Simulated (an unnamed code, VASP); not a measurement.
## One calculation of TaN, two programs

```
CELL_PARAMETERS angstrom
0.00000 2.17900 2.17900
2.17900 0.00000 2.17900
2.17900 2.17900 0.00000
ATOMIC_POSITIONS crystal
Ta 0.50000 0.50000 0.50000
N 0.00000 0.00000 0.00000
```

Alike in both runs: task relaxation of cell and atoms; functional r2SCAN; k mesh 10 × 10 × 10; occupations fermi-dirac, width 0.05 eV; no spin polarisation; Hubbard terms Ta d U = 4.0 eV.

|  | VASP | unnamed code |
| --- | --- | --- |
| version | VASP 6.6.1 | unnamed code |
| potentials or method | VASP PAW PBE potentials, release 64 (Ta_sv_GW, N) | unnamed-code PAW |
| plane-wave cutoff (eV) | 770 | 500 |
| valence electrons in the cell | 18 | 18 |

```tsv
	VASP	unnamed code	unnamed code less VASP
gap on the k mesh at the Fermi level, each at its own relaxed structure (eV)	none	none	-
relaxed volume (Å³/atom)	11.00	10.74	-0.258
relaxed length of the cell vector where the two differ most in proportion (Å)	3.145	3.120	-0.0248
```

VASP's potentials were made for PBE, not for r2SCAN. The programs project onto different local orbitals, so the same U acts differently, and such runs can settle in different states. A gap of «none» marks a metal or a gap that the smearing closes.

Spin-orbit coupling is off throughout. Noted on the unnamed code's run: the plane-wave basis is chosen anew once the cell has moved, so the energies of steps on either side of that aren't comparable.

Cost of the runs:

- unnamed code: 6.5 s of wall time on 2 threads of an Arm Neoverse V2, started by `dft run input.yaml --threads 2 --pin off --max-ram 5632MiB --backend cpu --events-out ev --progress --plain --runs-dir out`.

Each time is that of a single run on a shared host, so it is rough. The unnamed code's time covers its whole relaxation, of 5 steps. The unnamed code was a development build.
